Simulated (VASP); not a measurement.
LiBeS3:

```xyz
5
Lattice="4.1823 0.0000 0.0000 0.0000 4.1823 0.0000 0.0000 0.0000 4.1823" Properties=species:S:1:pos:R:3 pbc="T T T"
Li    2.0911    2.0911    2.0174
Be    0.0000    0.0000    4.1086
S     0.0000    2.0911    0.0000
S     2.0911    0.0000    0.0000
S     0.0000    0.0000    2.0911
```

- Program: VASP 6.6.1
- Task: relaxation of cell and atoms
- Functional: PBE
- Potentials or basis: VASP PAW PBE potentials, release 64 (Li_sv, Be, S)
- Cutoff: 600 eV
- k mesh: 4 × 4 × 4
- Occupations: gaussian, width 0.1 eV
- Spin: no spin polarisation

At the start: pressure 11.3 GPa; volume 14.63 Å³/atom.

Task: How do energy, volume and symmetry change on relaxing?

Result: Over 68 steps the energy falls by 421.9 meV/atom and the volume is 17.02 Å³/atom (+16.3 %); space group P4mm (No. 99, to 0.1 Å) before and after.

The path:
```
step  energy change (eV)  largest force (eV/Å)  pressure (GPa)  volume (Å³)
   1              0.0000                0.6481           11.32        73.15
   3             -0.3768                0.0427            0.00        84.83
   5             -0.3777                0.0502           -0.02        84.85
   7             -0.3835                0.0831           -0.06        84.95
   9             -0.4066                0.2340           -0.01        85.35
  11             -0.4070                0.2850            0.03        85.39
  13             -0.4072                0.2887            0.04        85.40
  15             -0.4080                0.3037            0.05        85.42
  17             -0.4102                0.3688            0.11        85.51
  19             -0.4105                0.4112            0.17        85.56
  21             -0.4180                0.3551            0.12        85.65
  23             -0.4401                0.1905            0.03        86.04
  25             -0.4443                0.3589            0.04        86.27
  27             -0.4634                0.3836            0.09        86.47
  29             -0.5309                0.3549            0.59        87.25
  31             -0.5382                0.4259            0.99        87.49
  33             -0.5798                0.5578            0.27        89.56
  35             -0.5840                1.1270            0.02        98.20
  37             -0.6324                0.8936           -0.38        96.46
  39             -0.8565                1.0383           -2.13       102.86
  41             -0.8623                1.0610           -1.99       104.49
  43             -0.9698                1.0496           -2.50       103.61
  45             -1.1544                1.4219            3.23        90.42
  47             -1.3443                1.1999            3.52        87.17
  49             -1.3670                1.1487           13.36        73.41
  51             -1.8292                0.5393            3.88        81.30
  53             -2.0438                0.3039           -1.07        85.73
  55             -2.0610                0.2802           -0.84        85.28
  57             -2.0854                0.2159            0.19        83.64
  59             -2.0923                0.1948            0.23        83.85
  61             -2.1033                0.0750            0.46        84.63
  63             -2.1061                0.0854           -0.21        85.67
  65             -2.1079                0.1229           -0.20        85.52
  67             -2.1087                0.0468            0.15        85.08
  68             -2.1095                0.0236            0.12        85.08
```

Final structure:
```yaml
crystal:
  lattice:
    - [3.61880, 0.00000, 0.00000]
    - [0.00000, 3.61880, 0.00000]
    - [0.00000, 0.00000, 6.49685]
  atoms:
    - { symbol: Li, position: [0.50000, 0.50000, 0.48346] }
    - { symbol: Be, position: [0.00000, 0.00000, 0.84207] }
    - { symbol: S, position: [0.00000, 0.50000, 0.04751] }
    - { symbol: S, position: [0.50000, 0.00000, 0.04751] }
    - { symbol: S, position: [0.00000, 0.00000, 0.54420] }
```

Caveat: the k points lie up to 0.43 Å⁻¹ apart in the final cell, too coarse for converged energies and pressures of a metal; the cutoff is under 1.25 times the usual one of these potentials, so pressure, stress and relaxed cells hold a basis-set (Pulay) error; the volume moved by over 15 % at a fixed basis, so the end points are rough; an odd number of electrons without spin polarisation forces a metal; a magnetic or distorted state may lie lower.

The PBE cell relaxation behind this (5 atoms in its input) took 9.1 min of wall time on one MPI rank of AMD EPYC 9R45 (Zen 5). Command: `mpirun -np 1 vasp_std > vasp.out`. The host was shared with other jobs.
